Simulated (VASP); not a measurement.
A run of VASP 6.6.1 is set up as follows.

INCAR

```
SYSTEM = Mn
  PREC = Accurate
  ENCUT = 520
  EDIFF = 1E-6
  ISMEAR = -1
  SIGMA = 0.1
  LREAL = .FALSE.
  LASPH = .TRUE.
  NELM = 60
  ALGO = Normal
  ISIF = 2
  LWAVE = .FALSE.
  LCHARG = .FALSE.
  GGA = B5
  ALDAX = 1.0
  AGGAX = 1.0
  AGGAC = 1.0
  ALDAC = 0.0
  NBANDS = 12
```

KPOINTS

```
Automatic mesh
0
G
  15 15 15
  0 0 0
```

POSCAR

```
Mn
1.0
    2.2182740763      0.0000000000      0.0000000000
    0.0000000000      2.2182740763      0.0000000000
    0.0000000000      0.0000000000      2.2182740763
Mn
1
Direct
    0.0000000000      0.0000000000      0.0000000000
```

Potentials or basis: VASP PAW PBE potentials, release 64 (Mn_pv).

Command:

```sh
$ cat potpaw_PBE.64/Mn_pv/POTCAR > POTCAR
$ mpirun -np 1 vasp_std > vasp.out
```

(1) Estimate the pressure.

## Answers

(1) 32.5 GPa.

Caveat: the PAW data sets were made with another functional, which shifts forces and pressure a little; the run has no spin polarisation.

The BLYP single point behind this took 26 s of wall time on one MPI rank of AMD EPYC 7R13. The host was shared with other jobs, which can slow a run.
